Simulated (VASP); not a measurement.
# Sn8Ru4C (a cell with a defect) in VASP: single point with PBEsol

Aim: the single point of Sn8Ru4C (a cell with a defect) with PBEsol.

Program: VASP 6.6.1. These are calculated values, not measurements. Logs are shortened: lines on timing, memory, paths and dates and some standing lists are left out, and cuts for length are marked.

## 1. The cell of the first run

The cell holds a defect, 13 atoms: a = 6.389 Å, b = 6.389 Å, c = 5.693 Å, α = 90.00°, β = 90.00°, γ = 90.00°.

## 2. Single point, PBEsol

INCAR

```
SYSTEM = Sn8Ru4C
ALGO = Normal ; EDIFF = 1E-6
ENCUT = 520 ; GGA = PS
ISIF = 2 ; ISMEAR = 0
LASPH = .TRUE. ; LCHARG = .FALSE.
LREAL = .FALSE. ; LWAVE = .FALSE.
NBANDS = 98 ; NELM = 60
PREC = Accurate ; SIGMA = 0.05
```

KPOINTS

```
k-points
0
G
  3 3 4
  0 0 0
```

POSCAR

```
Sn8Ru4C
1.0
    6.3890000000      0.0000000000      0.0000000000
    0.0000000000      6.3890000000      0.0000000000
    0.0000000000      0.0000000000      5.6930000000
Sn Ru C
8 4 1
Direct
    0.1277226483      0.6599824699     -0.0575638503
    0.3293948975      0.1618566286      0.0124472159
    0.3338990452      0.8473912975      0.5159283330
    0.1537888558      0.3216177806      0.5211090813
    0.6588815151      0.1683371420      0.5029571403
    0.8241367976      0.6756907184      0.5004941156
    0.8251000157      0.3259607137      0.0014410680
    0.6487957427      0.8353455940      0.0060878272
    0.0062760995      0.0059547660      0.2514505533
   -0.0302338394     -0.0007916732      0.7523435798
    0.4794147754      0.4932416654      0.7595352187
    0.5160871811      0.4973305682      0.2591918145
    0.2150554077      0.5907212396      0.2921955032
```

Potentials or basis: VASP PAW PBE potentials, release 64 (Sn_d, Ru_pv, C).

On the command line:

```bash
$ cat potpaw_PBE.64/Sn_d/POTCAR potpaw_PBE.64/Ru_pv/POTCAR potpaw_PBE.64/C/POTCAR > POTCAR
$ mpirun -np 1 vasp_std > vasp.out
```

OUTCAR:

```text
SYSTEM = Sn8Ru4C
   EDIFF = 1E-6
   ENCUT = 520
   GGA = PS
   ISIF = 2
   ISMEAR = 0
   LASPH = .TRUE.
   LREAL = .FALSE.
   NELM = 60
   PREC = Accurate

 ion  position               nearest neighbor table
   1  0.128  0.660  0.942-  13 2.11  10 2.62  11 2.70   7 2.90   9 2.93   3 3.01   6 3.18   4 3.23
                            12 3.24   8 3.28   2 3.46   2 3.48   8 3.53   3 3.72   6 3.72
   2  0.329  0.162  0.012-   9 2.67  11 2.73  12 2.83   8 2.92  10 2.92   4 3.18   4 3.27   7 3.34
                             7 3.39   1 3.46   3 3.47   1 3.48   5 3.50   3 3.50   5 3.58
   3  0.334  0.847  0.516-  13 2.21   9 2.77  11 2.81  10 2.86  12 2.91   5 2.92   1 3.01   4 3.24
                             6 3.32   6 3.44   8 3.44   2 3.47   2 3.50   8 3.53   4 3.55   1 3.72
   4  0.154  0.322  0.521-  13 2.19   9 2.70  10 2.71  11 2.72  12 2.97   6 3.09   2 3.18   1 3.23
                             3 3.24   2 3.27   5 3.31   5 3.37   7 3.45   3 3.55   7 3.63
   5  0.659  0.168  0.503-  10 2.67  12 2.68  11 2.79   9 2.84   3 2.92   7 3.19   7 3.21   4 3.31
                             6 3.32   4 3.37   6 3.41   2 3.50   8 3.54   8 3.57   2 3.58
   6  0.824  0.676  0.500-  12 2.66  10 2.68   9 2.80  13 2.82  11 2.90   4 3.09   1 3.18   8 3.20
                             8 3.25   3 3.32   5 3.32   5 3.41   3 3.44   7 3.61   7 3.62   1 3.72
   7  0.825  0.326  0.001-  10 2.69  12 2.69   9 2.75  11 2.81   1 2.90   5 3.19   5 3.21   8 3.33
                             2 3.34   2 3.39   8 3.44   4 3.45   6 3.61   6 3.62   4 3.63
   8  0.649  0.835  0.006-  10 2.72  12 2.73  11 2.81   9 2.89   2 2.92   6 3.20   6 3.25   1 3.28
                             7 3.33   3 3.44   7 3.44   1 3.53   3 3.53   5 3.54   5 3.57
   9  0.006  0.006  0.251-   2 2.67   4 2.70   7 2.75   3 2.77   6 2.80   5 2.84  10 2.85  10 2.86
                             8 2.89   1 2.93
  10  0.970  0.999  0.752-   1 2.62   5 2.67   6 2.68   7 2.69   4 2.71   8 2.72   9 2.85   3 2.86
                             9 2.86   2 2.92
  11  0.479  0.493  0.760-   1 2.70   4 2.72   2 2.73   5 2.79   3 2.81   7 2.81   8 2.81  12 2.85
                            12 2.86   6 2.90
  12  0.516  0.497  0.259-  13 2.02   6 2.66   5 2.68   7 2.69   8 2.73   2 2.83  11 2.85  11 2.86
                             3 2.91   4 2.97   1 3.24
  13  0.215  0.591  0.292-  12 2.02   1 2.11   4 2.19   3 2.21   6 2.82

  LATTYP: Found a simple tetragonal cell.
 ALAT       =     6.3890000000
 C/A-ratio  =     0.8910627641

  Lattice vectors:

 A1 = (   6.3890000000,   0.0000000000,   0.0000000000)
 A2 = (   0.0000000000,   6.3890000000,   0.0000000000)
 A3 = (   0.0000000000,   0.0000000000,   5.6930000000)

Analysis of symmetry for initial positions (statically):
=====================================================================
 Subroutine PRICEL returns:
 Original cell was already a primitive cell.

 Routine SETGRP: Setting up the symmetry group for a
 simple tetragonal supercell.

 Subroutine GETGRP returns: Found  1 space group operations
 (whereof  1 operations were pure point group operations)
 out of a pool of 16 trial point group operations.

The static configuration has the point symmetry C_1 .

Analysis of symmetry for dynamics (positions and initial velocities):
=====================================================================
 Subroutine PRICEL returns:
 Original cell was already a primitive cell.

 Routine SETGRP: Setting up the symmetry group for a
 simple tetragonal supercell.

 Subroutine GETGRP returns: Found  1 space group operations
 (whereof  1 operations were pure point group operations)
 out of a pool of 16 trial point group operations.

The dynamic configuration has the point symmetry C_1 .

 Subroutine INISYM returns: Found  1 space group operations
 (whereof  1 operations are pure point group operations),
 and found     1 'primitive' translations

----------------------------------------------------------------------------------------

                                     Primitive cell

  volume of cell :     232.3844

  direct lattice vectors                    reciprocal lattice vectors
     6.389000000  0.000000000  0.000000000     0.156519017  0.000000000  0.000000000
     0.000000000  6.389000000  0.000000000     0.000000000  0.156519017  0.000000000
     0.000000000  0.000000000  5.693000000     0.000000000  0.000000000  0.175654312

  length of vectors
     6.389000000  6.389000000  5.693000000     0.156519017  0.156519017  0.175654312

  position of ions in fractional coordinates (direct lattice)
[... 44 lines left out ...]

  Length of vectors
     0.052173006  0.052173006  0.043913578

  Shift w.r.t. Gamma in fractional coordinates (k-lattice)
     0.000000000  0.000000000  0.000000000

 Subroutine IBZKPT returns following result:
 ===========================================

 Found     19 irreducible k-points:

 Following reciprocal coordinates:
            Coordinates               Weight
  0.000000  0.000000  0.000000      1.000000
  0.333333  0.000000  0.000000      2.000000
  0.000000  0.333333  0.000000      2.000000
  0.333333  0.333333  0.000000      2.000000
 -0.333333  0.333333  0.000000      2.000000
  0.000000  0.000000  0.250000      2.000000
[... 11 lines left out ...]
  0.333333  0.333333  0.500000      2.000000
 -0.333333  0.333333  0.500000      2.000000
   k-points           NKPTS =     19   k-points in BZ     NKDIM =     19   number of bands    NBANDS=     98
   number of dos      NEDOS =    301   number of ions     NIONS =     13
   total plane-waves  NPLWV =  96768
   dimension x,y,z NGX =    48 NGY =   48 NGZ =   42
   dimension x,y,z NGXF=    96 NGYF=   96 NGZF=   84
   ions per type =               8   4   1
   NGX,Y,Z   is equivalent  to a cutoff of  12.49, 12.49, 12.26 a.u.
   NGXF,Y,Z  is equivalent  to a cutoff of  24.98, 24.98, 24.53 a.u.
 SYSTEM =  Sn8Ru4C
   PREC   = accura    normal or accurate (medium, high low for compatibility)
   ISTART =      0    job   : 0-new  1-cont  2-samecut
   ICHARG =      2    charge: 1-file 2-atom 10-const
   ISPIN  =      1    spin polarized calculation?
   LNONCOLLINEAR =      F non collinear calculations
   LSORBIT =      F    spin-orbit coupling
   LASPH  =      T    aspherical Exc in radial PAW
   ENCUT  =  520.0 eV  38.22 Ry    6.18 a.u.  11.88 11.88 10.59*2*pi/ulx,y,z
   NELM   =     60;   NELMIN=  2; NELMDL= -5     # of ELM steps
   EDIFF  = 0.1E-05   stopping-criterion for ELM
   LREAL  =      F    real-space projection
   EDIFFG = 0.1E-04   stopping-criterion for IOM
   NSW    =      0    number of steps for IOM
   IBRION =     -1    ionic relax: 0-MD 1-quasi-New 2-CG
   NFREE  =      0    steps in history (QN), initial steepest desc. (CG)
   ISIF   =      2    stress and relaxation
   ISYM   =      2    0-nonsym 1-usesym 2-fastsym
   POTIM  = 0.5000    time-step for ionic-motion
   TEBEG  =    0.0;   TEEND  =   0.0 temperature during run
   PSTRESS=    0.0 pullay stress
   NELECT =     172.0000    total number of electrons
   NUPDOWN=      -1.0000    fix difference up-down
   EMIN   =  10.00;   EMAX   =-10.00  energy-range for DOS
   EFERMI =   0.00;   METHOD = LEGACY
   ISMEAR =     0;   SIGMA  =   0.05  broadening in eV -4-tet -1-fermi 0-gaus
   EFERMI_NEDOS =   21; number of points for ismear=-14 and -15
   IALGO  =     38    algorithm
   IMIX   =      4    mixing-type and parameters
     AMIX     =   0.40;   BMIX     =  1.00
     AMIX_MAG =   1.60;   BMIX_MAG =  1.00
  volume/ion in A,a.u.               =      17.88       120.63
  Fermi-wavevector in a.u.,A,eV,Ry     =   1.480865  2.798428 29.837028  2.192960
  Thomas-Fermi vector in A             =   2.594846
   LORBIT       =      0    0 simple, 1 ext, 2 COOP (PROOUT), +10 PAW based schemes
   GGA     = PS    functional components
   LHFCALC =     F    Hartree Fock is set to
   AEXX    =    0.0000 exact exchange contribution
   IVDW    =     0    specifies the selected vdW correction
   LEPSILON=     F    determine dielectric tensor
   LRPA    =     F    only Hartree local field effects (RPA)
 non-spin polarized calculation
 Gauss-broadening in eV      SIGMA  =   0.05
  energy-cutoff  :      520.00
  volume of cell :      232.38
 maximum number of plane-waves:      6281
   NGX = 23   NGY = 23   NGZ = 21

 number of electron     172.0000020 magnetization

 Free energy of the ion-electron system (eV)
  ---------------------------------------------------
  ext. energy  EPLUGINS =         0.00000000
  ---------------------------------------------------
  free energy    TOTEN  =       -82.66174516 eV

  energy without entropy =      -82.65025576  energy(sigma->0) =      -82.65600046

 E-fermi :  11.1195     XC(G=0): -12.2824

 val. band max:       11.1139808954   @ k =   0.3333   0.3333   0.2500
 cond. band min:      11.1325536037   @ k =   0.3333   0.0000   0.2500
 fundamental gap:      0.0185727082
 Fermi energy:        11.1195020217

 k-point     1 :       0.0000    0.0000    0.0000
  band No.  band energies     occupation
      1     -31.4712      2.00000
      2     -31.2729      2.00000
      3     -31.2205      2.00000
      4     -31.2055      2.00000
      5     -31.1160      2.00000
      6     -31.0347      2.00000
[... 1908 lines left out ...]
     97      14.3725      0.00000
     98      14.6677      0.00000

------------------------ aborting loop because EDIFF is reached ----------------------------------------

  FORCE on cell =-STRESS in cart. coord.  units (eV):
  Direction    XX          YY          ZZ          XY          YZ          ZX
  --------------------------------------------------------------------------------------
  -------------------------------------------------------------------------------------
  Total        5.6176301      5.8061926     11.1859919     -1.0944898     -0.2028905      1.4386449
  in kB       38.7308260     40.0308728     77.1219716     -7.5459749     -1.3988311      9.9187563
  external PRESSURE =      51.9612235 kB  Pullay stress =       0.0000000 kB

 VOLUME and BASIS-vectors are now :
 -----------------------------------------------------------------------------
  energy-cutoff  :      520.00
  volume of cell :      232.38
      direct lattice vectors                 reciprocal lattice vectors
     6.389000000  0.000000000  0.000000000     0.156519017  0.000000000  0.000000000
     0.000000000  6.389000000  0.000000000     0.000000000  0.156519017  0.000000000
     0.000000000  0.000000000  5.693000000     0.000000000  0.000000000  0.175654312

 POSITION                                       TOTAL-FORCE (eV/Angst)
 -----------------------------------------------------------------------------------
      0.81602      4.21663      5.36529         0.007199     -0.090428     -0.065364
      2.10450      1.03410      0.07086         0.021628     -0.031912      0.008610
      2.13328      5.41398      2.93718         0.041991      0.032381      0.065115
      0.98256      2.05482      2.96667         0.110021     -0.041375     -0.092464
      4.20959      1.07551      2.86333         0.036415     -0.005290     -0.011879
      5.26541      4.31699      2.84931        -0.013337     -0.026504     -0.049369
      5.27156      2.08256      0.00820        -0.000191     -0.023120      0.022760
      4.14516      5.33702      0.03466        -0.002054     -0.032318      0.006161
      0.04010      0.03804      1.43151         0.005718     -0.012438     -0.011832
      6.19584      6.38394      4.28309         0.024475     -0.023019     -0.008987
      3.06298      3.15132      4.32403         0.049840     -0.042633      0.012720
      3.29728      3.17745      1.47558        -0.114768     -0.046819      0.003251
      1.37399      3.77412      1.66347        -0.166937      0.343474      0.121279
 -----------------------------------------------------------------------------------
    total drift:                               -0.001791     -0.001687     -0.000500

  FREE ENERGIE OF THE ION-ELECTRON SYSTEM (eV)
  ---------------------------------------------------
  free  energy   TOTEN  =       -82.6617451619 eV

  energy  without entropy=      -82.6502557613  energy(sigma->0) =      -82.65600046
```

Run time: 9.3 min. Hardware: 1 thread of Intel Xeon 8481C, shared host; peak memory 0.48 GiB.

Results:

| Item | Value |
| --- | --- |
| Free energy | -82.6617 eV |
| Pressure | 5.2 GPa |
| Largest force | 0.401 eV/Å |
| Band gap on the k mesh | zero (bands 86 and 87 overlap by 0.45 eV) |

Forces in eV/Å, atoms in the order of the input:
```
Sn   0.007 -0.090 -0.065
Sn   0.022 -0.032  0.009
Sn   0.042  0.032  0.065
Sn   0.110 -0.041 -0.092
Sn   0.036 -0.005 -0.012
Sn  -0.013 -0.027 -0.049
Sn   0.000 -0.023  0.023
Sn  -0.002 -0.032  0.006
Ru   0.006 -0.012 -0.012
Ru   0.024 -0.023 -0.009
Ru   0.050 -0.043  0.013
Ru  -0.115 -0.047  0.003
C   -0.167  0.343  0.121
```

Caveat: the PAW data sets were made with another functional, which shifts forces and pressure a little; spin-orbit coupling is left out, which moves the levels of the heavy elements.
